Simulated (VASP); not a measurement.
# Se (Fd-3m) in VASP: further runs

The runs below take Se through single point, with r2SCAN, PBE.

All numbers are computed with VASP 6.6.1; they aren't measurements. Logs are shortened: lines on timing, memory, paths and dates and some standing lists are left out, and cuts for length are marked.

## Step 1: The cell of the first run

Symmetry: Fd-3m, No. 227, cubic system. The conventional cell has a = 6.416 Å, b = 6.416 Å, c = 6.416 Å, α = 90.00°, β = 90.00°, γ = 90.00°. Se (site symmetry -43m) has 4 Se at 2.78 Å within 3.7 Å.

This isn't the form of Se at room conditions, which is trigonal, of chains.

## Step 2: Single point, r2SCAN

The input, POSCAR:

```
Se
1.0
    0.0000000000      3.2081323947      3.2081323947
    3.2081323947      0.0000000000      3.2081323947
    3.2081323947      3.2081323947      0.0000000000
Se
2
Direct
    0.0000000000      0.0000000000      0.0000000000
    0.2500000000      0.2500000000      0.2500000000
```

The input, INCAR.step1:

```
PREC = Accurate
ENCUT = 520
ISMEAR = -1
SIGMA = 0.1
LREAL = False
LASPH = True
NELM = 60
NBANDS = 13
GGA = PE
ALGO = Normal
EDIFF = 1E-4
LWAVE = True
LCHARG = False
```

The input, INCAR.step2:

```
PREC = Accurate
ENCUT = 520
EDIFF = 1E-6
ISMEAR = -1
SIGMA = 0.1
LREAL = False
LASPH = True
NELM = 60
ALGO = Normal
ISIF = 2
LWAVE = False
LCHARG = True
METAGGA = R2SCAN
LMIXTAU = True
LELF = True
LVHAR = True
NBANDS = 13
ISTART = 1
```

The input, KPOINTS:

```
Automatic mesh
0
Gamma
  9 9 9
```

Potentials or basis: VASP PAW PBE potentials, release 64 (Se).

Command:

```sh
$ cat potpaw_PBE.64/Se/POTCAR > POTCAR
$ cp INCAR.step1 INCAR
$ mpirun -np 1 vasp_std > vasp.out
$ cp INCAR.step2 INCAR
$ mpirun -np 1 vasp_std > vasp.out
```

OUTCAR:

```text
PREC = Accurate
   ENCUT = 520
   EDIFF = 1E-6
   ISMEAR = -1
   LREAL = False
   LASPH = True
   NELM = 60
   ISIF = 2
   METAGGA = R2SCAN
   ISTART = 1

 ion  position               nearest neighbor table
   1  0.000  0.000  0.000-   2 2.78   2 2.78   2 2.78   2 2.78
   2  0.250  0.250  0.250-   1 2.78   1 2.78   1 2.78   1 2.78

  LATTYP: Found a face centered cubic cell.
 ALAT       =     6.4162647894

  Lattice vectors:

 A1 = (   0.0000000000,   3.2081323947,   3.2081323947)
 A2 = (   3.2081323947,   0.0000000000,   3.2081323947)
 A3 = (   3.2081323947,   3.2081323947,   0.0000000000)

Analysis of symmetry for initial positions (statically):
=====================================================================
 Subroutine PRICEL returns:
 Original cell was already a primitive cell.

 Routine SETGRP: Setting up the symmetry group for a
 face centered cubic supercell.

 Subroutine GETGRP returns: Found 48 space group operations
 (whereof 24 operations were pure point group operations)
 out of a pool of 48 trial point group operations.

The static configuration has the point symmetry T_d .
 The point group associated with its full space group is O_h .

Analysis of symmetry for dynamics (positions and initial velocities):
=====================================================================
 Subroutine PRICEL returns:
 Original cell was already a primitive cell.

 Routine SETGRP: Setting up the symmetry group for a
 face centered cubic supercell.

 Subroutine GETGRP returns: Found 48 space group operations
 (whereof 24 operations were pure point group operations)
 out of a pool of 48 trial point group operations.

The dynamic configuration has the point symmetry T_d .
 The point group associated with its full space group is O_h .

 Subroutine INISYM returns: Found 48 space group operations
 (whereof 24 operations are pure point group operations),
 and found     1 'primitive' translations

----------------------------------------------------------------------------------------

                                     Primitive cell

  volume of cell :      66.0369

  direct lattice vectors                    reciprocal lattice vectors
     0.000000000  3.208132395  3.208132395    -0.155853917  0.155853917  0.155853917
     3.208132395  0.000000000  3.208132395     0.155853917 -0.155853917  0.155853917
     3.208132395  3.208132395  0.000000000     0.155853917  0.155853917 -0.155853917

  length of vectors
     4.536984342  4.536984342  4.536984342     0.269946903  0.269946903  0.269946903

  position of ions in fractional coordinates (direct lattice)
     0.000000000  0.000000000  0.000000000
     0.250000000  0.250000000  0.250000000

  ion indices of the primitive-cell ions
   primitive index   ion index
                 1           1
                 2           2

----------------------------------------------------------------------------------------

 KPOINTS: Automatic mesh

Automatic generation of k-mesh.
 Grid dimensions read from file:
 generate k-points for:    9    9    9

 Generating k-lattice:

  Cartesian coordinates                     Fractional coordinates (reciprocal lattice)
    -0.017317102  0.017317102  0.017317102     0.111111111  0.000000000  0.000000000
     0.017317102 -0.017317102  0.017317102     0.000000000  0.111111111  0.000000000
     0.017317102  0.017317102 -0.017317102     0.000000000  0.000000000  0.111111111

  Length of vectors
     0.029994100  0.029994100  0.029994100

  Shift w.r.t. Gamma in fractional coordinates (k-lattice)
     0.000000000  0.000000000  0.000000000

 Subroutine IBZKPT returns following result:
 ===========================================

 Found     35 irreducible k-points:

 Following reciprocal coordinates:
            Coordinates               Weight
  0.000000  0.000000  0.000000      1.000000
  0.111111  0.000000  0.000000      8.000000
  0.222222  0.000000  0.000000      8.000000
  0.333333  0.000000  0.000000      8.000000
  0.444444  0.000000  0.000000      8.000000
  0.111111  0.111111  0.000000      6.000000
[... 16 lines left out ...]
 -0.333333  0.333333  0.000000     12.000000
  0.444444  0.444444  0.000000      6.000000
 [... further k-points ...]
   k-points           NKPTS =     35   k-points in BZ     NKDIM =     35   number of bands    NBANDS=     13
   number of dos      NEDOS =    301   number of ions     NIONS =      2
   total plane-waves  NPLWV =  46656
   dimension x,y,z NGX =    36 NGY =   36 NGZ =   36
   dimension x,y,z NGXF=    72 NGYF=   72 NGZF=   72
   ions per type =               2
   NGX,Y,Z   is equivalent  to a cutoff of  13.19, 13.19, 13.19 a.u.
   NGXF,Y,Z  is equivalent  to a cutoff of  26.38, 26.38, 26.38 a.u.
 SYSTEM =  unknown system
   PREC   = accura    normal or accurate (medium, high low for compatibility)
   ISTART =      1    job   : 0-new  1-cont  2-samecut
   ICHARG =      0    charge: 1-file 2-atom 10-const
   ISPIN  =      1    spin polarized calculation?
   LNONCOLLINEAR =      F non collinear calculations
   LSORBIT =      F    spin-orbit coupling
   LASPH  =      T    aspherical Exc in radial PAW
   ENCUT  =  520.0 eV  38.22 Ry    6.18 a.u.   8.44  8.44  8.44*2*pi/ulx,y,z
   NELM   =     60;   NELMIN=  2; NELMDL=  0     # of ELM steps
   EDIFF  = 0.1E-05   stopping-criterion for ELM
   LREAL  =      F    real-space projection
   EDIFFG = 0.1E-04   stopping-criterion for IOM
   NSW    =      0    number of steps for IOM
   IBRION =     -1    ionic relax: 0-MD 1-quasi-New 2-CG
   NFREE  =      0    steps in history (QN), initial steepest desc. (CG)
   ISIF   =      2    stress and relaxation
   ISYM   =      2    0-nonsym 1-usesym 2-fastsym
   POTIM  = 0.5000    time-step for ionic-motion
   TEBEG  =    0.0;   TEEND  =   0.0 temperature during run
   PSTRESS=    0.0 pullay stress
   NELECT =      12.0000    total number of electrons
   NUPDOWN=      -1.0000    fix difference up-down
   EMIN   =  10.00;   EMAX   =-10.00  energy-range for DOS
   EFERMI =   0.00;   METHOD = LEGACY
   ISMEAR =    -1;   SIGMA  =   0.10  broadening in eV -4-tet -1-fermi 0-gaus
   EFERMI_NEDOS =   21; number of points for ismear=-14 and -15
   IALGO  =     38    algorithm
   IMIX   =      4    mixing-type and parameters
     AMIX     =   0.40;   BMIX     =  1.00
     AMIX_MAG =   1.60;   BMIX_MAG =  1.00
  volume/ion in A,a.u.               =      33.02       222.82
  Fermi-wavevector in a.u.,A,eV,Ry     =   0.927270  1.752287 11.698697  0.859830
  Thomas-Fermi vector in A             =   2.053322
   LORBIT       =      0    0 simple, 1 ext, 2 COOP (PROOUT), +10 PAW based schemes
   METAGGA = R2SCAN    functional components
   LHFCALC =     F    Hartree Fock is set to
   AEXX    =    0.0000 exact exchange contribution
   IVDW    =     0    specifies the selected vdW correction
   LEPSILON=     F    determine dielectric tensor
   LRPA    =     F    only Hartree local field effects (RPA)
 non-spin polarized calculation
  energy-cutoff  :      520.00
  volume of cell :       66.04
 maximum number of plane-waves:      1807
 NGX is ok and might be reduce to    36

 number of electron      11.9999999 magnetization

 Free energy of the ion-electron system (eV)
  ---------------------------------------------------
  ext. energy  EPLUGINS =         0.00000000
  ---------------------------------------------------
  free energy    TOTEN  =       -27.28239344 eV

  energy without entropy =      -27.22561377  energy(sigma->0) =      -27.25400361

 E-fermi :   1.4524     XC(G=0):  -8.4584

 val. band max:        1.4397990511   @ k =  -0.1111   0.1111   0.0000
 cond. band min:       1.4889619707   @ k =  -0.3333   0.2222   0.0000
 fundamental gap:      0.0491629196
 Fermi energy:         1.4524426792

 k-point     1 :       0.0000    0.0000    0.0000
  band No.  band energies     occupation
      1     -14.2118      2.00000
      2      -9.2396      2.00000
      3      -1.9931      2.00000
      4      -1.9931      2.00000
      5      -1.9931      2.00000
      6       0.7229      1.99864
      7       0.7229      1.99864
      8       0.7229      1.99864
      9       6.1992      0.00000
     10       9.6881      0.00000
     11       9.6881      0.00000
     12      11.4995      0.00000
     13      11.4995      0.00000

 k-point     2 :       0.1111    0.0000    0.0000
  band No.  band energies     occupation
      1     -14.1321      2.00000
      2      -9.4300      2.00000
      3      -2.1002      2.00000
      4      -2.1002      2.00000
      5      -2.0441      2.00000
      6       0.8789      1.99356
      7       0.8827      1.99331
      8       0.8827      1.99331
      9       6.5740      0.00000
     10       9.3489      0.00000
     11       9.3490      0.00000
     12      11.1179      0.00000
     13      12.2362      0.00000

 k-point     3 :       0.2222    0.0000    0.0000
  band No.  band energies     occupation
      1     -13.9057      2.00000
      2      -9.9175      2.00000
      3      -2.3294      2.00000
      4      -2.3294      2.00000
      5      -2.2209      2.00000
      6       1.2368      1.79250
      7       1.2368      1.79249
      8       1.4121      1.19882
      9       7.3930      0.00000
     10       9.0511      0.00000
     11       9.0511      0.00000
     12      10.6683      0.00000
     13      13.6234      0.00000
[... 305 lines left out ...]
 k-point    23 :      -0.3333    0.3333    0.0000
  band No.  band energies     occupation
      1     -12.7577      2.00000
      2     -11.6419      2.00000
      3      -3.8593      2.00000
      4      -3.0633      2.00000
      5      -0.8399      2.00000
      6       1.1970      1.85579
      7       2.6444      0.00001
      8       2.9379      0.00000
      9       7.1681      0.00000
     10       9.0782      0.00000
     11       9.3926      0.00000
     12      12.7418      0.00000
     13      13.8336      0.00000

 k-point    24 :       0.4444    0.4444    0.0000
  band No.  band energies     occupation
      1     -12.6101      2.00000
      2     -11.8160      2.00000
      3      -3.3952      2.00000
      4      -3.3952      2.00000
      5      -0.5057      2.00000
      6      -0.3806      2.00000
      7       3.4433      0.00000
      8       3.4433      0.00000
      9       7.5434      0.00000
     10       8.4953      0.00000
     11      11.8768      0.00000
     12      11.8768      0.00000
     13      12.4911      0.00000

 [... further k-points ...]

------------------------ aborting loop because EDIFF is reached ----------------------------------------

  FORCE on cell =-STRESS in cart. coord.  units (eV):
  Direction    XX          YY          ZZ          XY          YZ          ZX
  --------------------------------------------------------------------------------------
  -------------------------------------------------------------------------------------
  Total       -0.9311127     -0.9311127     -0.9311127     -0.0000000     -0.0000000      0.0000000
  in kB      -22.5905081    -22.5905081    -22.5905081     -0.0000000     -0.0000000      0.0000000
  external PRESSURE =     -22.5905081 kB  Pullay stress =       0.0000000 kB

 VOLUME and BASIS-vectors are now :
 -----------------------------------------------------------------------------
  energy-cutoff  :      520.00
  volume of cell :       66.04
      direct lattice vectors                 reciprocal lattice vectors
     0.000000000  3.208132395  3.208132395    -0.155853917  0.155853917  0.155853917
     3.208132395  0.000000000  3.208132395     0.155853917 -0.155853917  0.155853917
     3.208132395  3.208132395  0.000000000     0.155853917  0.155853917 -0.155853917

 POSITION                                       TOTAL-FORCE (eV/Angst)
 -----------------------------------------------------------------------------------
      0.00000      0.00000      0.00000        -0.000000      0.000000     -0.000000
      1.60407      1.60407      1.60407         0.000000     -0.000000      0.000000
 -----------------------------------------------------------------------------------
    total drift:                                0.000000      0.000000     -0.000000

  FREE ENERGIE OF THE ION-ELECTRON SYSTEM (eV)
  ---------------------------------------------------
  free  energy   TOTEN  =       -27.2823934447 eV

  energy  without entropy=      -27.2256137700  energy(sigma->0) =      -27.25400361
```

It took 42 s on 1 thread of Intel Xeon 6975P-C (Granite Rapids), shared host; peak memory 0.21 GiB.

Results:

```
Free energy            : -27.2824 eV
Pressure               : -2.3 GPa
Band gap on the k mesh : zero (bands 6 and 7 overlap by 1.04 eV)
```

Levels at points of the mesh, in eV from the Fermi level:
| k point | band 2 | band 3 | band 4 | band 5 | band 6 | band 7 | band 8 | band 9 | band 10 | band 11 |
| --- | --- | --- | --- | --- | --- | --- | --- | --- | --- | --- |
| (0.00, 0.00, 0.00) | -10.69 | -3.45 | -3.45 | -3.45 | -0.73 | -0.73 | -0.73 | 4.75 | 8.24 | 8.24 |

Caveat: the PAW data sets were made with another functional, which shifts forces and pressure a little.

## Step 3: Single point, PBE

This run uses another cell than the first one, of 29.84 Å³/atom.

The input, INCAR:

```
PREC     = Accurate       # precision mode
ENCUT    = 520            # plane-wave cutoff, eV
EDIFF    = 1E-7           # SCF threshold, eV
ISMEAR   = -1             # smearing method
SIGMA    = 0.06122561905347299 # smearing width, eV
LREAL    = F              # projectors in reciprocal space
LASPH    = T              # aspherical terms in the spheres
NELM     = 60             # most SCF steps
ALGO     = Normal         # electronic algorithm
ISIF     = 2              # what is computed and relaxed
LWAVE    = F              # write WAVECAR
LCHARG   = F              # write CHGCAR
GGA      = PE             # functional
NBANDS   = 13             # bands
```

The input, KPOINTS:

```
regular mesh
0
Gamma
  15 15 15
```

The input, POSCAR:

```
Se
1.0
    0.0000000000      3.1018237771      3.1018237771
    3.1018237771      0.0000000000      3.1018237771
    3.1018237771      3.1018237771      0.0000000000
Se
2
Direct
    0.0000000000      0.0000000000      0.0000000000
    0.2500000000      0.2500000000      0.2500000000
```

Potentials or basis: VASP PAW PBE potentials, release 64 (Se).

Command:

```sh
$ cat potpaw_PBE.64/Se/POTCAR > POTCAR
$ mpirun -np 1 vasp_std > vasp.out
```

It took 48 s on 1 thread of Intel Xeon Platinum 8559C (Emerald Rapids), shared host; peak memory 0.24 GiB.

The run converged. Its results:

```
Free energy            : -5.9732 eV
Pressure               : 2.8 GPa
Band gap on the k mesh : zero (bands 6 and 7 overlap by 1.12 eV)
```

Levels at points of the mesh, in eV from the Fermi level:
| k point | band 2 | band 3 | band 4 | band 5 | band 6 | band 7 | band 8 | band 9 | band 10 | band 11 |
| --- | --- | --- | --- | --- | --- | --- | --- | --- | --- | --- |
| (0.00, 0.00, 0.00) | -10.08 | -3.60 | -3.60 | -3.60 | -0.83 | -0.83 | -0.83 | 4.39 | 7.60 | 7.60 |

(Part 1 of 2 ends here.)

The gap in the log of VASP goes by the Fermi energy; the results here count the filled bands.